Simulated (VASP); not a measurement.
Input of a VASP 6.6.1 run:

The input INCAR:

```
PREC = Accurate ; ENCUT = 600
EDIFF = 1E-8 ; ISMEAR = 0
SIGMA = 0.1 ; LREAL = False
LASPH = True ; NELM = 200
ALGO = Normal ; ISIF = 2
LWAVE = False ; LCHARG = False
GGA = PE ; NBANDS = 21
IBRION = 8 ; NSW = 1
GGA_COMPAT = False ; LMAXMIX = 6
```

The input KPOINTS:

```
Automatic mesh
0
Gamma
  10 10 8
```

Contents of POSCAR:

```
PrScO
1.0
    3.7187184948      0.0000000000      0.0000000000
    0.0000000000      3.7187184948      0.0000000000
    0.0000000000      0.0000000000      4.2220819281
Pr Sc O
1 1 1
Direct
    0.0000000000      0.0000000000      0.5000000000
    0.5000000000      0.5000000000      0.0000000000
    0.5000000000      0.5000000000      0.5000000000
```

Potentials or basis: VASP PAW PBE potentials, release 64 (Pr_3, Sc_sv, O), 4f in core.

Run with:

```sh
$ cat potpaw_PBE.64/Pr_3/POTCAR potpaw_PBE.64/Sc_sv/POTCAR potpaw_PBE.64/O/POTCAR > POTCAR
$ mpirun -np 1 vasp_std > vasp.out
```

(1) What does it give for the highest phonon frequency at Γ, LO-TO splitting left out?

## Answers

(1) 442 cm⁻¹.

Caveat: the run has no spin polarisation.

Time and hardware: the PBE phonon run behind this took 21 min of wall time on one MPI rank of Intel Xeon 6975P-C (Granite Rapids). The host was shared with other jobs, which can slow a run.
